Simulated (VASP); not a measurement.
Set up this calculation in VASP 6.6.1, as the native input.

| Property | Result |
| --- | --- |
| Task | single point |
| Functional | BLYP |
| Potentials or basis | VASP PAW PBE potentials, release 64 (C) |
| Cutoff | 600 eV |
| k mesh | 17 × 17 × 19 |
| Occupations | fermi-dirac, width 0.1 eV |
| Spin | no spin polarisation |
| Dipole correction | no |
| Further INCAR settings | ALGO = Normal; EDIFF = 1e-06; NBANDS = 11; ISYM = 0 |

The structure of C lies in POSCAR:

```
C
1.0
   -1.2547067696      1.2547073604      1.7743760131
    1.2547073604     -1.2547067696      1.7743760131
    1.2547082439      1.2547082439     -1.7743749310
C
2
Direct
    0.0000001117      0.9999998883      0.0000000000
    0.7499998883      0.2500001117      0.5000000000
```

The input as run:

INCAR

```
PREC     = Accurate       # precision mode
ENCUT    = 600            # plane-wave cutoff, eV
EDIFF    = 1E-6           # SCF threshold, eV
ISMEAR   = -1             # smearing method
SIGMA    = 0.1            # smearing width, eV
LREAL    = F              # projectors in reciprocal space
LASPH    = T              # aspherical terms in the spheres
NELM     = 120            # most SCF steps
ALGO     = Normal         # electronic algorithm
ISIF     = 2              # what is computed and relaxed
LWAVE    = F              # write WAVECAR
LCHARG   = F              # write CHGCAR
GGA      = B5             # functional
ALDAX    = 1.0          
AGGAX    = 1.0          
AGGAC    = 1.0          
ALDAC    = 0.0          
ISYM     = 0            
NBANDS   = 11             # bands
GGA_COMPAT= F
```

KPOINTS

```
Automatic mesh
0
Gamma
  17 17 19
```

Potentials or basis: VASP PAW PBE potentials, release 64 (C).

Command:

```bash
$ cat potpaw_PBE.64/C/POTCAR > POTCAR
$ mpirun -np 1 vasp_std > vasp.out
```

It gave:

```json
{"Pressure": "18.0 GPa", "Band gap on the k mesh": "4.48 eV (least direct gap 5.79 eV)"}
```

Caveat: the cell stands under pressure; the PAW data sets were made with another functional, which shifts forces and pressure a little; an odd mesh through Γ misses points on the zone boundary, where band edges can lie.

It took 3.3 min on 1 thread of Oxide Virtual Turin-like Processor (shared host), peak memory 0.37 GiB.
